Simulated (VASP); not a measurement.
# SrCl2 (P-3m1) in VASP: further runs

The runs below take SrCl2 through single point, with PBE.

Program: VASP 6.6.1. These are calculated values, not measurements. Logs are shortened: lines on timing, memory, paths and dates and some standing lists are left out, and cuts for length are marked.

## 1. The cell of the first run

The structure is trigonal, space group P-3m1 (No. 164). Conventional cell: a = 4.407 Å, b = 4.407 Å, c = 5.596 Å, α = 90.00°, β = 90.00°, γ = 120.00°. Sr (site symmetry -3m) has 6 Cl at 2.90 Å within 3.8 Å. Within 3.8 Å of Cl (site symmetry 3m) lie 3 Sr at 2.90 Å and 6 Cl at 3.77 to 3.79 Å.

## 2. Single point, PBE

Contents of INCAR:

```
PREC = Accurate
ENCUT = 500
EDIFF = 1E-6
ISMEAR = 0
SIGMA = 0.01
LREAL = False
LASPH = True
NELM = 120
ALGO = Normal
ISIF = 2
LWAVE = False
LCHARG = False
GGA = PE
NBANDS = 19
GGA_COMPAT = False
```

Contents of KPOINTS:

```
Automatic mesh
0
Gamma
  6 6 4
  0 0 0.5
```

Contents of POSCAR:

```
SrCl2
1.0
    4.4072489055      0.0000000000      0.0000000000
   -2.2036244528      3.8167895130      0.0000000000
    0.0000000000      0.0000000000      5.5960650195
Sr Cl
1 2
Direct
    0.0000000000      0.0000000000      0.0000000000
    0.3333333333      0.6666666667      0.2486950203
    0.6666666667      0.3333333333      0.7513049797
```

Potentials or basis: VASP PAW PBE potentials, release 64 (Sr_sv, Cl).

The run is started by

```sh
cat potpaw_PBE.64/Sr_sv/POTCAR potpaw_PBE.64/Cl/POTCAR > POTCAR
mpirun -np 1 vasp_std > vasp.out
```

OUTCAR:

```text
PREC = Accurate
   ENCUT = 500
   EDIFF = 1E-6
   ISMEAR = 0
   LREAL = False
   LASPH = True
   NELM = 120
   ISIF = 2
   GGA = PE

 ion  position               nearest neighbor table
   1  0.000  0.000  0.000-   2 2.90   3 2.90   3 2.90   2 2.90   3 2.90   2 2.90
   2  0.333  0.667  0.249-   1 2.90   1 2.90   1 2.90
   3  0.667  0.333  0.751-   1 2.90   1 2.90   1 2.90

  LATTYP: Found a hexagonal cell.
 ALAT       =     4.4072489055
 C/A-ratio  =     1.2697410878

  Lattice vectors:

 A1 = (   4.4072489055,   0.0000000000,   0.0000000000)
 A2 = (  -2.2036244528,   3.8167895130,   0.0000000000)
 A3 = (   0.0000000000,   0.0000000000,   5.5960650195)

Analysis of symmetry for initial positions (statically):
=====================================================================
 Subroutine PRICEL returns:
 Original cell was already a primitive cell.

 Routine SETGRP: Setting up the symmetry group for a
 hexagonal supercell.

 Subroutine GETGRP returns: Found 12 space group operations
 (whereof 12 operations were pure point group operations)
 out of a pool of 24 trial point group operations.

The static configuration has the point symmetry D_3d.

Analysis of symmetry for dynamics (positions and initial velocities):
=====================================================================
 Subroutine PRICEL returns:
 Original cell was already a primitive cell.

 Routine SETGRP: Setting up the symmetry group for a
 hexagonal supercell.

 Subroutine GETGRP returns: Found 12 space group operations
 (whereof 12 operations were pure point group operations)
 out of a pool of 24 trial point group operations.

The dynamic configuration has the point symmetry D_3d.

 Subroutine INISYM returns: Found 12 space group operations
 (whereof 12 operations are pure point group operations),
 and found     1 'primitive' translations

----------------------------------------------------------------------------------------

                                     Primitive cell

  volume of cell :      94.1344

  direct lattice vectors                    reciprocal lattice vectors
     4.407248906  0.000000000  0.000000000     0.226898916  0.131000150  0.000000000
    -2.203624453  3.816789513  0.000000000     0.000000000  0.262000301  0.000000000
     0.000000000  0.000000000  5.596065020     0.000000000  0.000000000  0.178696994

  length of vectors
     4.407248906  4.407248906  5.596065020     0.262000301  0.262000301  0.178696994

  position of ions in fractional coordinates (direct lattice)
     0.000000000  0.000000000  0.000000000
     0.333333333  0.666666667  0.248695020
     0.666666667  0.333333333  0.751304980

  ion indices of the primitive-cell ions
   primitive index   ion index
                 1           1
                 2           2
                 3           3

----------------------------------------------------------------------------------------

 KPOINTS: Automatic mesh

Automatic generation of k-mesh.
 Grid dimensions read from file:
 generate k-points for:    6    6    4

 Generating k-lattice:

  Cartesian coordinates                     Fractional coordinates (reciprocal lattice)
     0.037816486  0.021833358  0.000000000     0.166666667  0.000000000  0.000000000
     0.000000000  0.043666717  0.000000000     0.000000000  0.166666667  0.000000000
     0.000000000  0.000000000  0.044674249     0.000000000  0.000000000  0.250000000

  Length of vectors
     0.043666717  0.043666717  0.044674249

  Shift w.r.t. Gamma in fractional coordinates (k-lattice)
     0.000000000  0.000000000  0.500000000

 Subroutine IBZKPT returns following result:
 ===========================================

 Found     20 irreducible k-points:

 Following reciprocal coordinates:
            Coordinates               Weight
  0.000000  0.000000  0.125000      2.000000
  0.166667  0.000000  0.125000      6.000000
  0.000000  0.166667  0.125000      6.000000
  0.333333  0.000000  0.125000      6.000000
  0.000000  0.333333  0.125000      6.000000
  0.500000 -0.000000  0.125000      6.000000
[... 12 lines left out ...]
 -0.166667  0.500000  0.375000     12.000000
  0.333333  0.333333  0.375000      4.000000
   k-points           NKPTS =     20   k-points in BZ     NKDIM =     20   number of bands    NBANDS=     19
   number of dos      NEDOS =    301   number of ions     NIONS =      3
   total plane-waves  NPLWV =  43008
   dimension x,y,z NGX =    32 NGY =   32 NGZ =   42
   dimension x,y,z NGXF=    64 NGYF=   64 NGZF=   84
   ions per type =               1   2
   NGX,Y,Z   is equivalent  to a cutoff of  12.07, 12.07, 12.48 a.u.
   NGXF,Y,Z  is equivalent  to a cutoff of  24.14, 24.14, 24.95 a.u.
 SYSTEM =  unknown system
   PREC   = accura    normal or accurate (medium, high low for compatibility)
   ISTART =      0    job   : 0-new  1-cont  2-samecut
   ICHARG =      2    charge: 1-file 2-atom 10-const
   ISPIN  =      1    spin polarized calculation?
   LNONCOLLINEAR =      F non collinear calculations
   LSORBIT =      F    spin-orbit coupling
   LASPH  =      T    aspherical Exc in radial PAW
   ENCUT  =  500.0 eV  36.75 Ry    6.06 a.u.   8.04  8.04 10.20*2*pi/ulx,y,z
   NELM   =    120;   NELMIN=  2; NELMDL= -5     # of ELM steps
   EDIFF  = 0.1E-05   stopping-criterion for ELM
   LREAL  =      F    real-space projection
   EDIFFG = 0.1E-04   stopping-criterion for IOM
   NSW    =      0    number of steps for IOM
   IBRION =     -1    ionic relax: 0-MD 1-quasi-New 2-CG
   NFREE  =      0    steps in history (QN), initial steepest desc. (CG)
   ISIF   =      2    stress and relaxation
   ISYM   =      2    0-nonsym 1-usesym 2-fastsym
   POTIM  = 0.5000    time-step for ionic-motion
   TEBEG  =    0.0;   TEEND  =   0.0 temperature during run
   PSTRESS=    0.0 pullay stress
   NELECT =      24.0000    total number of electrons
   NUPDOWN=      -1.0000    fix difference up-down
   EMIN   =  10.00;   EMAX   =-10.00  energy-range for DOS
   EFERMI =   0.00;   METHOD = LEGACY
   ISMEAR =     0;   SIGMA  =   0.01  broadening in eV -4-tet -1-fermi 0-gaus
   EFERMI_NEDOS =   21; number of points for ismear=-14 and -15
   IALGO  =     38    algorithm
   IMIX   =      4    mixing-type and parameters
     AMIX     =   0.40;   BMIX     =  1.00
     AMIX_MAG =   1.60;   BMIX_MAG =  1.00
  volume/ion in A,a.u.               =      31.38       211.75
  Fermi-wavevector in a.u.,A,eV,Ry     =   1.038076  1.961679 14.661657  1.077601
  Thomas-Fermi vector in A             =   2.172543
   LORBIT       =      0    0 simple, 1 ext, 2 COOP (PROOUT), +10 PAW based schemes
   GGA     = PE    functional components
   LHFCALC =     F    Hartree Fock is set to
   AEXX    =    0.0000 exact exchange contribution
   IVDW    =     0    specifies the selected vdW correction
   LEPSILON=     F    determine dielectric tensor
   LRPA    =     F    only Hartree local field effects (RPA)
 non-spin polarized calculation
 Gauss-broadening in eV      SIGMA  =   0.01
  energy-cutoff  :      500.00
  volume of cell :       94.13
 maximum number of plane-waves:      2409
   NGX = 17   NGY = 17   NGZ = 21

 number of electron      23.9999996 magnetization

 Free energy of the ion-electron system (eV)
  ---------------------------------------------------
  ext. energy  EPLUGINS =         0.00000000
  ---------------------------------------------------
  free energy    TOTEN  =       -12.59904028 eV

  energy without entropy =      -12.59904028  energy(sigma->0) =      -12.59904028

 E-fermi :  -0.8054     XC(G=0):  -7.7966

 val. band max:       -0.8527141504   @ k =   0.0000   0.0000   0.1250
 cond. band min:       4.5674850491   @ k =   0.0000   0.0000   0.1250
 fundamental gap:      5.4201991995
 Fermi energy:        -0.8054489654

 k-point     1 :       0.0000    0.0000    0.1250
  band No.  band energies     occupation
      1     -33.4157      2.00000
      2     -15.6892      2.00000
      3     -15.3898      2.00000
      4     -15.3898      2.00000
      5     -13.6552      2.00000
      6     -12.9822      2.00000
[... 11 lines left out ...]
     18       7.6071      0.00000
     19       7.6071      0.00000

 k-point     2 :       0.1667    0.0000    0.1250
  band No.  band energies     occupation
      1     -33.4135      2.00000
      2     -15.6519      2.00000
      3     -15.5214      2.00000
      4     -15.4004      2.00000
      5     -13.4807      2.00000
      6     -13.0648      2.00000
[... 11 lines left out ...]
     18       7.7837      0.00000
     19       8.4084      0.00000

 k-point     3 :       0.0000    0.1667    0.1250
  band No.  band energies     occupation
      1     -33.4135      2.00000
      2     -15.6498      2.00000
      3     -15.5230      2.00000
      4     -15.4004      2.00000
      5     -13.4931      2.00000
      6     -13.0517      2.00000
[... 11 lines left out ...]
     18       7.5748      0.00000
     19       8.3868      0.00000

 k-point     4 :       0.3333    0.0000    0.1250
  band No.  band energies     occupation
      1     -33.4090      2.00000
      2     -15.7605      2.00000
      3     -15.5397      2.00000
      4     -15.4213      2.00000
      5     -13.3017      2.00000
      6     -13.1162      2.00000
[... 11 lines left out ...]
     18       8.1071      0.00000
     19       9.0637      0.00000

 k-point     5 :       0.0000    0.3333    0.1250
  band No.  band energies     occupation
      1     -33.4090      2.00000
      2     -15.7566      2.00000
      3     -15.5422      2.00000
      4     -15.4213      2.00000
      5     -13.3638      2.00000
      6     -13.0515      2.00000
[... 11 lines left out ...]
     18       8.1403      0.00000
     19       8.9682      0.00000

 k-point     6 :       0.5000   -0.0000    0.1250
  band No.  band energies     occupation
      1     -33.4067      2.00000
      2     -15.8509      2.00000
      3     -15.4900      2.00000
      4     -15.4317      2.00000
      5     -13.3986      2.00000
      6     -12.9729      2.00000
[... 11 lines left out ...]
     18       8.2628      0.00000
     19       8.8370      0.00000

 k-point     7 :       0.1667    0.1667    0.1250
  band No.  band energies     occupation
      1     -33.4101      2.00000
      2     -15.6713      2.00000
      3     -15.5929      2.00000
      4     -15.4324      2.00000
      5     -13.2812      2.00000
      6     -13.1556      2.00000
[... 11 lines left out ...]
     18       8.1136      0.00000
     19       9.4022      0.00000

 k-point     8 :       0.3333    0.1667    0.1250
  band No.  band energies     occupation
      1     -33.4067      2.00000
      2     -15.7857      2.00000
      3     -15.5329      2.00000
      4     -15.4778      2.00000
      5     -13.2780      2.00000
      6     -13.0700      2.00000
[... 168 lines left out ...]
 k-point    16 :       0.5000   -0.0000    0.3750
  band No.  band energies     occupation
      1     -33.4067      2.00000
      2     -15.8449      2.00000
      3     -15.4933      2.00000
      4     -15.4313      2.00000
      5     -13.4364      2.00000
      6     -12.9380      2.00000
[... 11 lines left out ...]
     18       8.1491      0.00000
     19       8.7388      0.00000

 k-point    17 :       0.1667    0.1667    0.3750
  band No.  band energies     occupation
      1     -33.4100      2.00000
      2     -15.6647      2.00000
      3     -15.6020      2.00000
      4     -15.4320      2.00000
      5     -13.2623      2.00000
      6     -13.1730      2.00000
[... 11 lines left out ...]
     18       7.9952      0.00000
     19       8.7636      0.00000

 k-point    18 :       0.3333    0.1667    0.3750
  band No.  band energies     occupation
      1     -33.4067      2.00000
      2     -15.7803      2.00000
      3     -15.5348      2.00000
      4     -15.4790      2.00000
      5     -13.3139      2.00000
      6     -13.0386      2.00000
[... 11 lines left out ...]
     18       8.1856      0.00000
     19       8.9752      0.00000

 k-point    19 :      -0.1667    0.5000    0.3750
  band No.  band energies     occupation
      1     -33.4067      2.00000
      2     -15.7789      2.00000
      3     -15.5361      2.00000
      4     -15.4786      2.00000
      5     -13.3311      2.00000
      6     -13.0205      2.00000
[... 11 lines left out ...]
     18       8.4381      0.00000
     19       8.6124      0.00000

 k-point    20 :       0.3333    0.3333    0.3750
  band No.  band energies     occupation
      1     -33.4055      2.00000
      2     -15.6772      2.00000
      3     -15.6772      2.00000
      4     -15.4872      2.00000
      5     -13.1550      2.00000
      6     -13.1550      2.00000
[... 11 lines left out ...]
     18       8.3920      0.00000
     19       9.1956      0.00000

------------------------ aborting loop because EDIFF is reached ----------------------------------------

  FORCE on cell =-STRESS in cart. coord.  units (eV):
  Direction    XX          YY          ZZ          XY          YZ          ZX
  --------------------------------------------------------------------------------------
  -------------------------------------------------------------------------------------
  Total        0.7436522      0.7436522      0.7605710     -0.0000000      0.0000000      0.0000000
  in kB       12.6570337     12.6570337     12.9449933     -0.0000000      0.0000000      0.0000000
  external PRESSURE =      12.7530202 kB  Pullay stress =       0.0000000 kB

 VOLUME and BASIS-vectors are now :
 -----------------------------------------------------------------------------
  energy-cutoff  :      500.00
  volume of cell :       94.13
      direct lattice vectors                 reciprocal lattice vectors
     4.407248906  0.000000000  0.000000000     0.226898916  0.131000150  0.000000000
    -2.203624453  3.816789513  0.000000000     0.000000000  0.262000301  0.000000000
     0.000000000  0.000000000  5.596065020     0.000000000  0.000000000  0.178696994

 POSITION                                       TOTAL-FORCE (eV/Angst)
 -----------------------------------------------------------------------------------
      0.00000      0.00000      0.00000        -0.000000      0.000000      0.000000
     -0.00000      2.54453      1.39171        -0.000000      0.000000      0.024202
      2.20362      1.27226      4.20435         0.000000     -0.000000     -0.024202
 -----------------------------------------------------------------------------------
    total drift:                                0.000000     -0.000000      0.000000

  FREE ENERGIE OF THE ION-ELECTRON SYSTEM (eV)
  ---------------------------------------------------
  free  energy   TOTEN  =       -12.5990402825 eV

  energy  without entropy=      -12.5990402825  energy(sigma->0) =      -12.59904028
```

Run time: 49 s. Hardware: 1 thread of Intel Xeon 8259CL, shared host; peak memory 0.21 GiB.

What came out:

| Quantity | Value |
| --- | --- |
| Free energy | -12.5990 eV |
| Pressure | 1.3 GPa |
| Largest force | 0.024 eV/Å |
| Band gap on the k mesh | 5.42 eV |

Forces on the atoms (eV/Å):
```
Sr   0.000  0.000  0.000
Cl   0.000  0.000  0.024
Cl   0.000  0.000 -0.024
```

Caveat: a shifted mesh leaves out Γ, where band edges can lie. A k mesh can miss the band edges.

(Continued in part 2 of 2.)

The gap in the log of VASP goes by the Fermi energy; the results here count the filled bands.